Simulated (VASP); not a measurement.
SiC:

```
Si C
1.0
     0.00000    2.17900    2.17900
     2.17900    0.00000    2.17900
     2.17900    2.17900    0.00000
Si C
1 1
Direct
  0.00000 0.00000 0.00000
  0.75000 0.75000 0.75000
```

Base run:

```yaml
Program: VASP 6.6.1
Functional: PBE
Potentials_or_basis: VASP PAW PBE potentials, release 64 (Si, C)
Cutoff: 600 eV
k_mesh: 6 × 6 × 6
Occupations: fermi-dirac, width 0.05 eV
Spin: no spin polarisation
```

Its results: band gap on the k mesh 1.35 eV (least direct gap 4.54 eV); pressure 3.1 GPa.

Task: After a change of settings the same cell gave: band gap on the k mesh 1.81 eV (least direct gap 4.79 eV); pressure 3.2 GPa. Which change was it?
A. k mesh from 6 × 6 × 6 to 5 × 5 × 5; occupations from fermi-dirac, width 0.05 eV to fermi-dirac, width 0.04 eV
B. functional from PBE to LDA; potentials or basis from VASP PAW PBE potentials, release 64 (Si, C) to VASP PAW LDA potentials, release 64 (Si, C)
C. functional from PBE to revPBE
D. functional from PBE to HSE06; cutoff from 600 eV to 520 eV

Result: A.

Caveats: some runs use coarse meshes; the cell stands under pressure (at least some runs); an odd mesh through Γ misses points on the zone boundary, where band edges can lie (at least some runs).

Cost: 9 timed runs behind this (inputs of 2 atoms) needed 2.6 s to 3.1 min of wall time each (median 5.2 s), on one MPI rank of Intel Xeon 6975P-C (Granite Rapids) or Intel Xeon Platinum 8488C (Sapphire Rapids). For example: LDA single point, 3.2 s; HSE06 single point, 3.1 min. This isn't a like-for-like benchmark. The hosts were shared with other jobs, which can slow a run.
